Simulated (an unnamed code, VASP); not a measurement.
# Two plane-wave programs on SiC

```
CELL_PARAMETERS angstrom
2.17400 -2.17400 0.00000
2.17400 0.00000 -2.17400
9.78300 8.15250 8.15250
ATOMIC_POSITIONS crystal
Si 0.65105 0.65105 0.06247
Si 0.77605 0.77605 0.89580
Si 0.27605 0.27605 0.22913
Si 0.52605 0.52605 0.56247
Si 0.90105 0.90105 0.39580
Si 0.15105 0.15105 0.72913
C 0.55730 0.55730 0.43747
C 0.93230 0.93230 0.27080
C 0.18230 0.18230 0.60413
C 0.43230 0.43230 0.93747
C 0.80730 0.80730 0.77080
C 0.30730 0.30730 0.10413
```

Alike in both runs: task single point; functional r2SCAN; k mesh 10 × 10 × 2; occupations gaussian, width 0.05 eV; no spin polarisation.

|  | VASP | unnamed code |
| --- | --- | --- |
| version | VASP 6.6.1 | unnamed code |
| potentials or method | VASP PAW PBE potentials, release 64 (Si, C) | scalar-relativistic, plane waves, PAW |
| plane-wave cutoff (eV) | 520 | 500 |
| valence electrons in the cell | 48 | 48 |

```tsv
	VASP	unnamed code	unnamed code less VASP
gap on the k mesh at the Fermi level (eV)	0.51	0.50	-0.004
least direct gap on the mesh (eV)	0.89	0.89	-0.005
pressure (GPa)	1.3	1.5	+0.16
traceless stress, the component that is largest in VASP (GPa)	-9.78	-9.75	+0.034
rms of the force components (eV/Å)	0.560	0.559	-0.0010
```

VASP's potentials were made for PBE, not for r2SCAN. Atom by atom the forces differ by 0.006 eV/Å (rms over components).

Run times:

|  | VASP | unnamed code |
| --- | --- | --- |
| wall time | not given | 49 s |
| run on | 1 core | 2 threads |
| processor | Intel Xeon Platinum 8488C (Sapphire Rapids) | Intel Xeon at 2.5 GHz (Skylake/Cascade Lake) |
| launch command | `mpirun -np 1 vasp_std > vasp.out` | `dft run input.yaml --threads 2 --pin off --max-ram 5120MiB --backend cpu --events-out ev --progress --plain --runs-dir out` |

Each run was timed once on a host shared with other jobs, which can slow it. A time includes anything else that the run computed. The unnamed code was a development build.
